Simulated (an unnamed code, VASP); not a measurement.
# TiAl3: VASP beside the unnamed code

File INCAR:

```
PREC     = Accurate       # precision mode
ENCUT    = 500            # plane-wave cutoff, eV
EDIFF    = 1E-6           # SCF threshold, eV
ISMEAR   = 0              # smearing method
SIGMA    = 0.2            # smearing width, eV
LREAL    = F              # projectors in reciprocal space
LASPH    = T              # aspherical terms in the spheres
NELM     = 120            # most SCF steps
ALGO     = Normal         # electronic algorithm
ISIF     = 2              # what is computed and relaxed
LWAVE    = F              # write WAVECAR
LCHARG   = F              # write CHGCAR
GGA      = PS             # functional
NBANDS   = 18             # bands
GGA_COMPAT= F
```

The input KPOINTS:

```
regular mesh
0
Gamma
  7 5 5
```

POSCAR

```
TiAl3
1.0
    2.8396770000      0.0000000000      0.0000000000
    0.0000000000      4.6812640000      0.0000000000
    0.0000000000      0.0000000000      4.9007420000
Ti Al
1 3
Direct
    0.0000000000      0.5000000000      0.1659160000
    0.5000000000      0.5000000000      0.6672710000
    0.5000000000      0.0000000000      0.3309120000
    0.0000000000      0.0000000000      0.8359000000
```

Input for the unnamed code:

```yaml
crystal:
  lattice:
    - [2.839677, 0.0, 0.0]
    - [0.0, 4.681264, 0.0]
    - [0.0, 0.0, 4.900742]
  atoms:
    - { symbol: Ti, position: [0.0, 0.5, 0.165916] }
    - { symbol: Al, position: [0.5, 0.5, 0.667271] }
    - { symbol: Al, position: [0.5, 0.0, 0.330912] }
    - { symbol: Al, position: [0.0, 0.0, 0.8359] }
basis:
  ecutwfc: 420
kpoints:
  mp_grid: { grid: [7, 5, 5] }
hamiltonian:
  xc: pbesol
scf:
  occupations: { method: gaussian, width: 0.2 }
output:
  forces: true
  stress: true
  eigenvalues: true
```

Alike in both runs: task single point; functional PBEsol; k mesh 7 × 5 × 5; occupations gaussian, width 0.2 eV; no spin polarisation.

|  | VASP | unnamed code |
| --- | --- | --- |
| version | VASP 6.6.1 | unnamed code |
| potentials or method | VASP PAW PBE potentials, release 64 (Ti_sv, Al) | scalar-relativistic, plane waves, PAW |
| plane-wave cutoff (eV) | 500 | 420 |
| valence electrons in the cell | 21 | 21 |

|  | VASP | unnamed code | unnamed code less VASP |
| --- | --- | --- | --- |
| gap on the k mesh at the Fermi level (eV) | none | none | - |
| pressure (GPa) | -2.4 | -2.4 | -0.04 |
| traceless stress, the component that is largest in VASP (GPa) | 0.37 | 0.36 | -0.002 |
| rms of the force components (eV/Å) | 0.016 | 0.017 | +0.0005 |

VASP's potentials were made for PBE, not for PBEsol. Atom by atom the forces differ by 0.001 eV/Å (rms over components). A gap of «none» marks a metal or a gap that the smearing closes.

Cost of the runs:

- unnamed code: 3.1 s of wall time on 1 thread of a virtual AMD Turin (Zen 5), started by `dft run input.yaml --threads 1 --pin off --max-ram 2560MiB --backend cpu --events-out ev --progress --plain --runs-dir out`.

Each time is that of a single run on a host shared with other jobs, which can slow it. A time includes anything else that the run computed. The unnamed code was a development build. These times show the scale of the cost.
